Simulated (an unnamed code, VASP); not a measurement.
## Two plane-wave programs on Ba2NF

INCAR

```
  PREC = Accurate
  ENCUT = 1350
  EDIFF = 1E-6
  ISMEAR = 0
  SIGMA = 0.05
  LREAL = F
  LASPH = T
  NELM = 120
  ALGO = Normal
  ISIF = 2
  LWAVE = F
  LCHARG = T
  GGA = CA
  LELF = T
  LVHAR = T
  NBANDS = 24
  GGA_COMPAT = F
```

Contents of KPOINTS:

```
regular mesh
0
Gamma
  9 9 9
```

Contents of POSCAR:

```
Ba2NF
1.0
    1.8499566304      1.0680729585      6.1410948888
   -1.8499566304      1.0680729585      6.1410948888
    0.0000000000     -2.1361459170      6.1410948888
Ba N F
2 1 1
Direct
    0.7576400200      0.7576400200      0.7576400200
    0.2423599800      0.2423599800      0.2423599800
    0.5000000000      0.5000000000      0.5000000000
    0.0000000000      0.0000000000      0.0000000000
```

Input for the unnamed code:

```yaml
crystal:
  lattice:
    - [1.8499566304, 1.0680729585, 6.1410948888]
    - [-1.8499566304, 1.0680729585, 6.1410948888]
    - [0.0, -2.136145917, 6.1410948888]
  atoms:
    - { symbol: Ba, position: [0.75764002, 0.75764002, 0.75764002] }
    - { symbol: Ba, position: [0.24235998, 0.24235998, 0.24235998] }
    - { symbol: "N", position: [0.5, 0.5, 0.5] }
    - { symbol: F, position: [0.0, 0.0, 0.0] }
basis:
  ecutwfc: 420
kpoints:
  mp_grid: { grid: [9, 9, 9] }
hamiltonian:
  xc: lda
scf:
  occupations: { method: gaussian, width: 0.05 }
output:
  forces: true
  stress: true
  eigenvalues: true
```

Change from the starting cell: strain -0.080 along x and y, -0.080 along z, atoms carried along.

Alike in both runs: task single point; functional LDA; k mesh 9 × 9 × 9; occupations gaussian, width 0.05 eV; no spin polarisation.

|  | VASP | unnamed code |
| --- | --- | --- |
| version | VASP 6.6.1 | unnamed code |
| potentials or method | VASP PAW LDA potentials, release 64 (Ba_sv, N_h, F_h) | scalar-relativistic, plane waves, PAW |
| plane-wave cutoff (eV) | 1350 | 420 |
| valence electrons in the cell | 32 | 32 |

|  | VASP | unnamed code | unnamed code less VASP |
| --- | --- | --- | --- |
| gap on the k mesh at the Fermi level (eV) | 0.23 | 0.27 | +0.036 |
| least direct gap on the mesh (eV) | 0.30 | 0.33 | +0.030 |
| pressure (GPa) | 20.0 | 16.5 | -3.45 |
| traceless stress, the component that is largest in VASP (GPa) | 0.90 | 0.79 | -0.101 |
| rms of the force components (eV/Å) | 0.622 | 0.484 | -0.1385 |

LDA's correlation is that of Perdew and Zunger in VASP and of Perdew and Wang (1992) in the unnamed code. Atom by atom the forces differ by 0.138 eV/Å (rms over components).

Spin-orbit coupling is off throughout.
